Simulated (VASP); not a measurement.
A run of VASP 6.6.1:

The input INCAR:

```
SYSTEM = HoSb
PREC = Accurate
ENCUT = 520
EDIFF = 1E-7
ISMEAR = -1
SIGMA = 0.05
LREAL = .FALSE.
LASPH = .TRUE.
NELM = 150
ALGO = Normal
ISIF = 2
LWAVE = .FALSE.
LCHARG = .TRUE.
ISPIN = 2
MAGMOM = 4 0
LORBIT = 11
LMAXMIX = 6
GGA = PE
LELF = .TRUE.
LVHAR = .TRUE.
NBANDS = 24
```

The input KPOINTS:

```
Automatic mesh
0
G
  12 12 12
  0 0 0
```

File POSCAR:

```
HoSb
1.0
    0.0000000000      3.0650000000      3.0650000000
    3.0650000000      0.0000000000      3.0650000000
    3.0650000000      3.0650000000      0.0000000000
Ho Sb
1 1
Direct
    0.0000000000      0.0000000000      0.0000000000
    0.5000000000      0.5000000000      0.5000000000
```

Potentials or basis: VASP PAW PBE potentials, release 64 (Ho, Sb).

Run with:

```bash
$ cat potpaw_PBE.64/Ho/POTCAR potpaw_PBE.64/Sb/POTCAR > POTCAR
$ mpirun -np 1 vasp_std > vasp.out
```

Hardware: 1 thread of Intel(R) Xeon(R) 6975P-C (Granite Rapids), on a shared host.

Q: How long does it take, and how much memory?

A: Run time: 2.6 min on 1 thread of Intel(R) Xeon(R) 6975P-C (Granite Rapids) (shared host), peak memory 0.34 GiB. Counts: scf iterations 29, k points 72.
